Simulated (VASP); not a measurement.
# Nb2PdSe5 (P4/mmm) in VASP: notebook

Runs on Nb2PdSe5. Level: PBE. Tasks: single point, relaxation of cell and atoms.

Everything below comes from runs of VASP 6.6.1. Logs are shortened: lines on timing, memory, paths and dates and some standing lists are left out, and cuts for length are marked.

### 1 The cell of the first run

The structure is tetragonal, space group P4/mmm (No. 123). Conventional cell: a = 4.252 Å, b = 4.252 Å, c = 8.198 Å, α = 90.00°, β = 90.00°, γ = 90.00°. Within 4.3 Å of Nb (site symmetry 4/mmm) lie 12 Se at 3.01 to 3.15 Å and 2 Pd at 4.10 Å and 4 Nb at 4.25 Å. Nb (site symmetry 4/mmm) has 8 Se at 2.77 Å and 4 Pd at 3.01 Å within 3.6 Å. Within 3.6 Å of Pd (site symmetry 4/mmm) lie 8 Se at 2.77 Å and 4 Nb at 3.01 Å. Within 3.6 Å of Se (site symmetry 2mm) lie 4 Nb at 2.77 to 3.15 Å and 2 Pd at 2.77 Å and 7 Se at 3.01 to 3.54 Å. Within 4.3 Å of Se (site symmetry 4/mmm) lie 6 Nb at 3.01 to 4.10 Å and 12 Se at 3.15 to 4.25 Å.

The cell was generated, and may not be a known phase.

### 2 Single point, PBE

Contents of INCAR:

```
PREC = Accurate ; ENCUT = 520
EDIFF = 1E-6 ; ISMEAR = 0
SIGMA = 0.15 ; LREAL = False
LASPH = True ; NELM = 100
ALGO = Normal ; ISIF = 2
LWAVE = False ; LCHARG = False
GGA = PE ; NBANDS = 43
```

Contents of KPOINTS:

```
regular mesh
0
Gamma
  3 3 2
```

Contents of POSCAR:

```
Nb2PdSe5
1.0
    4.2516588131      0.0000000000      0.0000000000
    0.0000000000      4.2516588131      0.0000000000
    0.0000000000      0.0000000000      8.1976782197
Nb Pd Se
2 1 5
Direct
    0.0000000000      0.0000000000      0.0000000000
    0.5000000000      0.5000000000      0.5000000000
    0.0000000000      0.0000000000      0.5000000000
    0.0000000000      0.5000000000      0.2840337402
    0.5000000000      0.0000000000      0.7159662598
    0.5000000000      0.0000000000      0.2840337402
    0.0000000000      0.5000000000      0.7159662598
    0.5000000000      0.5000000000      0.0000000000
```

Potentials or basis: VASP PAW PBE potentials, release 64 (Nb_sv, Pd, Se).

Run with:

```sh
> cat potpaw_PBE.64/Nb_sv/POTCAR potpaw_PBE.64/Pd/POTCAR potpaw_PBE.64/Se/POTCAR > POTCAR
> mpirun -np 1 vasp_std > vasp.out
```

OUTCAR:

```text
PREC = Accurate
   ENCUT = 520
   EDIFF = 1E-6
   ISMEAR = 0
   LREAL = False
   LASPH = True
   NELM = 100
   ISIF = 2
   GGA = PE

 ion  position               nearest neighbor table
   1  0.000  0.000  0.000-
   2  0.500  0.500  0.500-   4 2.77   5 2.77   6 2.77   7 2.77   5 2.77   6 2.77   4 2.77   7 2.77
                             3 3.01   3 3.01   3 3.01   3 3.01
   3  0.000  0.000  0.500-   4 2.77   5 2.77   6 2.77   7 2.77   4 2.77   7 2.77   5 2.77   6 2.77
                             2 3.01   2 3.01   2 3.01   2 3.01
   4  0.000  0.500  0.284-   2 2.77   3 2.77   3 2.77   2 2.77
   5  0.500  0.000  0.716-   2 2.77   3 2.77   2 2.77   3 2.77
   6  0.500  0.000  0.284-   2 2.77   3 2.77   2 2.77   3 2.77
   7  0.000  0.500  0.716-   2 2.77   3 2.77   3 2.77   2 2.77
   8  0.500  0.500  0.000-

  LATTYP: Found a simple tetragonal cell.
 ALAT       =     4.2516588131
 C/A-ratio  =     1.9281129037

  Lattice vectors:

 A1 = (   4.2516588131,   0.0000000000,   0.0000000000)
 A2 = (   0.0000000000,   4.2516588131,   0.0000000000)
 A3 = (   0.0000000000,   0.0000000000,   8.1976782197)

Analysis of symmetry for initial positions (statically):
=====================================================================
 Subroutine PRICEL returns:
 Original cell was already a primitive cell.

 Routine SETGRP: Setting up the symmetry group for a
 simple tetragonal supercell.

 Subroutine GETGRP returns: Found 16 space group operations
 (whereof 16 operations were pure point group operations)
 out of a pool of 16 trial point group operations.

The static configuration has the point symmetry D_4h.

Analysis of symmetry for dynamics (positions and initial velocities):
=====================================================================
 Subroutine PRICEL returns:
 Original cell was already a primitive cell.

 Routine SETGRP: Setting up the symmetry group for a
 simple tetragonal supercell.

 Subroutine GETGRP returns: Found 16 space group operations
 (whereof 16 operations were pure point group operations)
 out of a pool of 16 trial point group operations.

The dynamic configuration has the point symmetry D_4h.

 Subroutine INISYM returns: Found 16 space group operations
 (whereof 16 operations are pure point group operations),
 and found     1 'primitive' translations

----------------------------------------------------------------------------------------

                                     Primitive cell

  volume of cell :     148.1862

  direct lattice vectors                    reciprocal lattice vectors
     4.251658813  0.000000000  0.000000000     0.235202316  0.000000000  0.000000000
     0.000000000  4.251658813  0.000000000     0.000000000  0.235202316  0.000000000
     0.000000000  0.000000000  8.197678220     0.000000000  0.000000000  0.121985759

  length of vectors
     4.251658813  4.251658813  8.197678220     0.235202316  0.235202316  0.121985759

  position of ions in fractional coordinates (direct lattice)
     0.000000000  0.000000000  0.000000000
     0.500000000  0.500000000  0.500000000
     0.000000000  0.000000000  0.500000000
     0.000000000  0.500000000  0.284033740
     0.500000000  0.000000000  0.715966260
     0.500000000  0.000000000  0.284033740
     0.000000000  0.500000000  0.715966260
     0.500000000  0.500000000  0.000000000

  ion indices of the primitive-cell ions
   primitive index   ion index
                 1           1
                 2           2
                 3           3
                 4           4
                 5           5
                 6           6
                 7           7
                 8           8

----------------------------------------------------------------------------------------

 KPOINTS: regular mesh

Automatic generation of k-mesh.
 Grid dimensions read from file:
 generate k-points for:    3    3    2

 Generating k-lattice:

  Cartesian coordinates                     Fractional coordinates (reciprocal lattice)
     0.078400772  0.000000000  0.000000000     0.333333333  0.000000000  0.000000000
     0.000000000  0.078400772  0.000000000     0.000000000  0.333333333  0.000000000
     0.000000000  0.000000000  0.060992880     0.000000000  0.000000000  0.500000000

  Length of vectors
     0.078400772  0.078400772  0.060992880

  Shift w.r.t. Gamma in fractional coordinates (k-lattice)
     0.000000000  0.000000000  0.000000000

 Subroutine IBZKPT returns following result:
 ===========================================

 Found      6 irreducible k-points:

 Following reciprocal coordinates:
            Coordinates               Weight
  0.000000  0.000000  0.000000      1.000000
  0.333333  0.000000  0.000000      4.000000
  0.333333  0.333333  0.000000      4.000000
  0.000000  0.000000  0.500000      1.000000
  0.333333  0.000000  0.500000      4.000000
  0.333333  0.333333  0.500000      4.000000
[... 43 lines left out ...]
   GGA     = PE    functional components
   LHFCALC =     F    Hartree Fock is set to
   AEXX    =    0.0000 exact exchange contribution
   IVDW    =     0    specifies the selected vdW correction
   LEPSILON=     F    determine dielectric tensor
   LRPA    =     F    only Hartree local field effects (RPA)
 non-spin polarized calculation
 Gauss-broadening in eV      SIGMA  =   0.15
  energy-cutoff  :      520.00
  volume of cell :      148.19
 maximum number of plane-waves:      4008
 NGX is ok and might be reduce to    32

 number of electron      65.9999990 magnetization

 Free energy of the ion-electron system (eV)
  ---------------------------------------------------
  ext. energy  EPLUGINS =         0.00000000
  ---------------------------------------------------
  free energy    TOTEN  =       -43.28088841 eV

  energy without entropy =      -43.19031485  energy(sigma->0) =      -43.23560163

 E-fermi :   8.1644     XC(G=0): -11.4158

 val. band max:        8.1312709026   @ k =   0.3333   0.0000   0.0000
 cond. band min:       8.1932386146   @ k =   0.0000   0.0000   0.0000
 fundamental gap:      0.0619677120
 Fermi energy:         8.1643862330

 k-point     1 :       0.0000    0.0000    0.0000
  band No.  band energies     occupation
      1     -47.8303      2.00000
      2     -47.2394      2.00000
      3     -23.8658      2.00000
      4     -23.8658      2.00000
      5     -23.7437      2.00000
      6     -23.3434      2.00000
[... 35 lines left out ...]
     42      11.2161      0.00000
     43      11.2164      0.00000

 k-point     2 :       0.3333    0.0000    0.0000
  band No.  band energies     occupation
      1     -47.8299      2.00000
      2     -47.2389      2.00000
      3     -23.8783      2.00000
      4     -23.8643      2.00000
      5     -23.7422      2.00000
      6     -23.3396      2.00000
[... 35 lines left out ...]
     42      10.7059      0.00000
     43      11.0082      0.00000

 k-point     3 :       0.3333    0.3333    0.0000
  band No.  band energies     occupation
      1     -47.8296      2.00000
      2     -47.2384      2.00000
      3     -23.8765      2.00000
      4     -23.8762      2.00000
      5     -23.7408      2.00000
      6     -23.3357      2.00000
[... 35 lines left out ...]
     42      11.2791      0.00000
     43      11.4603      0.00000

 k-point     4 :       0.0000    0.0000    0.5000
  band No.  band energies     occupation
      1     -47.8303      2.00000
      2     -47.2394      2.00000
      3     -23.8658      2.00000
      4     -23.8658      2.00000
      5     -23.7437      2.00000
      6     -23.3434      2.00000
[... 35 lines left out ...]
     42      11.3475      0.00000
     43      11.7159      0.00000

 k-point     5 :       0.3333    0.0000    0.5000
  band No.  band energies     occupation
      1     -47.8299      2.00000
      2     -47.2389      2.00000
      3     -23.8783      2.00000
      4     -23.8643      2.00000
      5     -23.7422      2.00000
      6     -23.3396      2.00000
[... 35 lines left out ...]
     42      11.4231      0.00000
     43      11.4570      0.00000

 k-point     6 :       0.3333    0.3333    0.5000
  band No.  band energies     occupation
      1     -47.8296      2.00000
      2     -47.2384      2.00000
      3     -23.8765      2.00000
      4     -23.8762      2.00000
      5     -23.7408      2.00000
      6     -23.3357      2.00000
[... 35 lines left out ...]
     42      11.1163      0.00000
     43      11.2396      0.00000

------------------------ aborting loop because EDIFF is reached ----------------------------------------

  FORCE on cell =-STRESS in cart. coord.  units (eV):
  Direction    XX          YY          ZZ          XY          YZ          ZX
  --------------------------------------------------------------------------------------
  -------------------------------------------------------------------------------------
  Total       -0.1367690     -0.1367690     -0.2612731      0.0000000      0.0000000      0.0000000
  in kB       -1.4787357     -1.4787357     -2.8248644      0.0000000      0.0000000      0.0000000
  external PRESSURE =      -1.9274453 kB  Pullay stress =       0.0000000 kB

 VOLUME and BASIS-vectors are now :
 -----------------------------------------------------------------------------
  energy-cutoff  :      520.00
  volume of cell :      148.19
      direct lattice vectors                 reciprocal lattice vectors
     4.251658813  0.000000000  0.000000000     0.235202316  0.000000000  0.000000000
     0.000000000  4.251658813  0.000000000     0.000000000  0.235202316  0.000000000
     0.000000000  0.000000000  8.197678220     0.000000000  0.000000000  0.121985759

 POSITION                                       TOTAL-FORCE (eV/Angst)
 -----------------------------------------------------------------------------------
      0.00000      0.00000      0.00000         0.000000     -0.000000      0.000000
      2.12583      2.12583      4.09884         0.000000     -0.000000      0.000000
      0.00000      0.00000      4.09884         0.000000     -0.000000      0.000000
      0.00000      2.12583      2.32842         0.000000      0.000000     -0.005950
      2.12583      0.00000      5.86926         0.000000     -0.000000      0.005950
      2.12583      0.00000      2.32842         0.000000     -0.000000     -0.005950
      0.00000      2.12583      5.86926        -0.000000      0.000000      0.005950
      2.12583      2.12583      0.00000         0.000000     -0.000000      0.000000
 -----------------------------------------------------------------------------------
    total drift:                                0.000000      0.000000     -0.000000

  FREE ENERGIE OF THE ION-ELECTRON SYSTEM (eV)
  ---------------------------------------------------
  free  energy   TOTEN  =       -43.2808884136 eV

  energy  without entropy=      -43.1903148512  energy(sigma->0) =      -43.23560163
```

Run time: 2 min. Hardware: 1 thread of Intel Xeon 8259CL, shared host; peak memory 0.25 GiB.

What came out:

| Quantity | Value |
| --- | --- |
| Free energy | -43.2809 eV |
| Pressure | -0.2 GPa |
| Largest force | 0.006 eV/Å |
| Band gap on the k mesh | zero (bands 33 and 34 overlap by 0.54 eV) |

Forces in eV/Å, atoms in the order of the input:
```
Nb   0.000  0.000  0.000
Nb   0.000  0.000  0.000
Pd   0.000  0.000  0.000
Se   0.000  0.000 -0.006
Se   0.000  0.000  0.006
Se   0.000  0.000 -0.006
Se   0.000  0.000  0.006
Se   0.000  0.000  0.000
```

Caveat: the k points lie up to 0.49 Å⁻¹ apart, too coarse for converged energies and pressures of a metal.

### 3 Relaxation of cell and atoms, PBE

This run uses another cell than the first one, of 21.81 Å³/atom.

Contents of INCAR:

```
SYSTEM = Nb2PdSe5
PREC = Accurate
ENCUT = 600
EDIFF = 1E-7
ISMEAR = 0
SIGMA = 0.15
LREAL = .FALSE.
LASPH = .TRUE.
NELM = 80
ALGO = Normal
ISIF = 3
LWAVE = .FALSE.
LCHARG = .FALSE.
GGA = PE
IBRION = 2
NSW = 36
EDIFFG = -0.08
```

Contents of KPOINTS:

```
regular mesh
0
G
  3 3 2
  0 0 0
```

Contents of POSCAR:

```
Nb2PdSe5
1.0
    4.3013628300      0.0000000000      0.0000000000
    0.0000000000      4.3013628300      0.0000000000
    0.0000000000      0.0000000000      9.4308437800
Nb Pd Se
2 1 5
Direct
    0.0000000000      0.0000000000      0.0000000000
    0.5000000000      0.5000000000      0.5000000000
    0.0000000000      0.0000000000      0.5000000000
    0.0000000000      0.5000000000      0.2623090100
    0.5000000000      0.0000000000      0.7376909900
    0.5000000000      0.0000000000      0.2623090100
    0.0000000000      0.5000000000      0.7376909900
    0.5000000000      0.5000000000      0.0000000000
```

Potentials or basis: VASP PAW PBE potentials, release 64 (Nb_sv, Pd, Se).

Run with:

```sh
> cat potpaw_PBE.64/Nb_sv/POTCAR potpaw_PBE.64/Pd/POTCAR potpaw_PBE.64/Se/POTCAR > POTCAR
> mpirun -np 1 vasp_std > vasp.out
```

It took 34 min on 1 thread of Intel Xeon 8259CL, shared host; peak memory 0.36 GiB.

It converged, with:

```
Free energy                           : -43.2836 eV
Relaxed volume                        : 18.52 Å³/atom
Relaxed cell                          : a = 4.265 Å, b = 4.265 Å, c = 8.144 Å, α = 90.00°, β = 90.00°, γ = 90.00°
Space group after relaxing (to 0.1 Å) : P4/mmm (No. 123)
Energy gained by relaxing             : 300.2 meV/atom
Ionic steps                           : 12
Pressure after relaxing               : -0.2 GPa
Largest force after relaxing          : 0.011 eV/Å
Band gap on the k mesh                : zero (bands 33 and 34 overlap by 0.52 eV)
```

Forces on the atoms (eV/Å):
```
Nb   0.000  0.000  0.000
Nb   0.000  0.000  0.000
Pd   0.000  0.000  0.000
Se   0.000  0.000 -0.011
Se   0.000  0.000  0.011
Se   0.000  0.000 -0.011
Se   0.000  0.000  0.011
Se   0.000  0.000  0.000
```

Stress tensor (GPa, compression positive):
```
-0.37  0.00  0.00
 0.00 -0.37  0.00
 0.00  0.00  0.07
```

The path:
| step | energy change (eV) | largest force (eV/Å) | pressure (GPa) | volume (Å³) |
| --- | --- | --- | --- | --- |
| 1 | 0.0000 | 0.9760 | -13.40 | 174.49 |
| 2 | -1.5222 | 0.5009 | 13.38 | 132.18 |
| 3 | -1.8574 | 0.7855 | 2.10 | 142.64 |
| 4 | -2.2423 | 0.5016 | 2.31 | 142.47 |
| 5 | -2.3196 | 0.1680 | 3.36 | 142.04 |
| 6 | -2.3288 | 0.3134 | -3.12 | 150.61 |
| 7 | -2.3665 | 0.2434 | -0.24 | 146.46 |
| 8 | -2.3795 | 0.1793 | -0.15 | 146.64 |
| 9 | -2.3991 | 0.0046 | 0.26 | 147.18 |
| 10 | -2.3998 | 0.0420 | 0.37 | 147.29 |
| 11 | -2.3998 | 0.0209 | -0.79 | 148.95 |
| 12 | -2.4016 | 0.0107 | -0.22 | 148.12 |

Final structure:
```
CELL_PARAMETERS angstrom
4.26459 0.00000 0.00000
0.00000 4.26459 0.00000
0.00000 0.00000 8.14444
ATOMIC_POSITIONS crystal
Nb 0.00000 0.00000 0.00000
Nb 0.50000 0.50000 0.50000
Pd 0.00000 0.00000 0.50000
Se 0.00000 0.50000 0.28353
Se 0.50000 0.00000 0.71647
Se 0.50000 0.00000 0.28353
Se 0.00000 0.50000 0.71647
Se 0.50000 0.50000 0.00000
```

Levels at points of the mesh, in eV from the Fermi level:
```
           k point  band 29  band 30  band 31  band 32  band 33  band 34  band 35  band 36  band 37  band 38
(0.00, 0.00, 0.00)    -1.12    -1.12    -1.02    -0.35    -0.13     0.04     0.06     0.33     0.33     1.68
(0.00, 0.00, 0.50)    -0.73    -0.60    -0.39    -0.39    -0.36    -0.06     0.35     0.35     0.75     0.75
```

Caveat: the k points lie up to 0.49 Å⁻¹ apart in the final cell, too coarse for converged energies and pressures of a metal; the volume moved by over 15 % at a fixed basis, so the end points are rough.

### 4 Single point, PBE

This run uses another cell than the first one, of 22.10 Å³/atom.

Contents of INCAR:

```
SYSTEM = Nb2PdSe5
PREC     = Accurate       ! precision mode
ENCUT    = 500            ! plane-wave cutoff, eV
EDIFF    = 1E-6           ! SCF threshold, eV
ISMEAR   = 0              ! smearing method
SIGMA    = 0.15           ! smearing width, eV
LREAL    = .False.        ! projectors in reciprocal space
LASPH    = .True.         ! aspherical terms in the spheres
NELM     = 120            ! most SCF steps
ALGO     = Normal         ! electronic algorithm
ISIF     = 2              ! what is computed and relaxed
LWAVE    = .False.        ! write WAVECAR
LCHARG   = .False.        ! write CHGCAR
GGA      = PE             ! functional
NBANDS   = 43             ! bands
GGA_COMPAT= .False.
```

Contents of KPOINTS:

```
Automatic mesh
0
Gamma
  2 2 3
  0 0 0
```

Contents of POSCAR:

```
Nb2PdSe5
1.0
    6.2214707019      0.0000000000      0.0000000000
    0.0000000000      6.2214707019      0.0000000000
    0.0000000000      0.0000000000      4.5682376253
Nb Pd Se
2 1 5
Direct
    0.0000000000      0.5000000000      0.5000000000
    0.5000000000      0.0000000000      0.5000000000
    0.0000000000      0.0000000000      0.0000000000
    0.0000000000      0.0000000000      0.5000000000
    0.7188400967      0.7188400967      0.0000000000
    0.2811599033      0.7188400967      0.0000000000
    0.2811599033      0.2811599033      0.0000000000
    0.7188400967      0.2811599033      0.0000000000
```

Run with:

```sh
> cat potpaw_PBE.64/Nb_sv/POTCAR potpaw_PBE.64/Pd/POTCAR potpaw_PBE.64/Se/POTCAR > POTCAR
> mpirun -np 1 vasp_std > vasp.out
```

It took 54 s on 1 thread of Intel Xeon 8481C, shared host; peak memory 0.29 GiB.

Results (log left out):

| Item | Value |
| --- | --- |
| Free energy | -38.4314 eV |
| Pressure | 0.2 GPa |
| Largest force | 0.051 eV/Å |
| Band gap on the k mesh | zero (bands 33 and 34 overlap by 0.48 eV) |

Forces in eV/Å, atoms in the order of the input:
```
Nb   0.000  0.000  0.000
Nb   0.000  0.000  0.000
Pd   0.000  0.000  0.000
Se   0.000  0.000  0.000
Se  -0.036 -0.036  0.000
Se   0.036 -0.036  0.000
Se   0.036  0.036  0.000
Se  -0.036  0.036  0.000
```

Stress tensor (GPa, compression positive):
```
0.29 0.00 0.00
0.00 0.29 0.00
0.00 0.00 0.15
```

Levels at points of the mesh, in eV from the Fermi level:
| k point | band 29 | band 30 | band 31 | band 32 | band 33 | band 34 | band 35 | band 36 | band 37 | band 38 |
| --- | --- | --- | --- | --- | --- | --- | --- | --- | --- | --- |
| (0.00, 0.00, 0.00) | -1.36 | -0.85 | -0.63 | -0.28 | -0.27 | -0.27 | -0.10 | -0.03 | 0.08 | 0.08 |
| (0.50, 0.00, 0.00) | -1.75 | -1.65 | -1.26 | -0.38 | 0.10 | 0.18 | 0.24 | 0.31 | 0.51 | 0.70 |
| (0.50, 0.50, 0.00) | -2.07 | -1.29 | -0.97 | -0.66 | -0.41 | -0.26 | -0.19 | -0.12 | -0.12 | 0.41 |

Caveat: the k points lie up to 0.50 Å⁻¹ apart.

### 5 Summary

| task | cell | k mesh | cutoff (eV) | gap on the mesh (eV) | pressure (GPa) | largest force (eV/Å) |
| --- | --- | --- | --- | --- | --- | --- |
| single point | a = 4.252, b = 4.252, c = 8.198 Å, 8 atoms, atomic positions A | 3 × 3 × 2 | 520 | none | -0.2 | 0.01 |
| relaxation of cell and atoms | relaxed from a = 4.301, b = 4.301, c = 9.431 Å, 8 atoms, atomic positions B | 3 × 3 × 2 | 600 | none | -0.2 | 0.01 |
| single point | a = 6.221, b = 6.221, c = 4.568 Å, 8 atoms, atomic positions C | 2 × 2 × 3 | 500 | none | 0.2 | 0.05 |

Alike in all rows: level PBE; potentials or basis VASP PAW PBE potentials, release 64 (Nb_sv, Pd, Se); no spin polarisation; smearing gaussian 0.15 eV.

Caveats: all runs use coarse meshes; the volume moved by over 15 % at a fixed basis, so the end points are rough (at least some runs).

Absolute energies hang on the potentials; compare differences alone.

The gap in the log of VASP goes by the Fermi energy; the results here count the filled bands.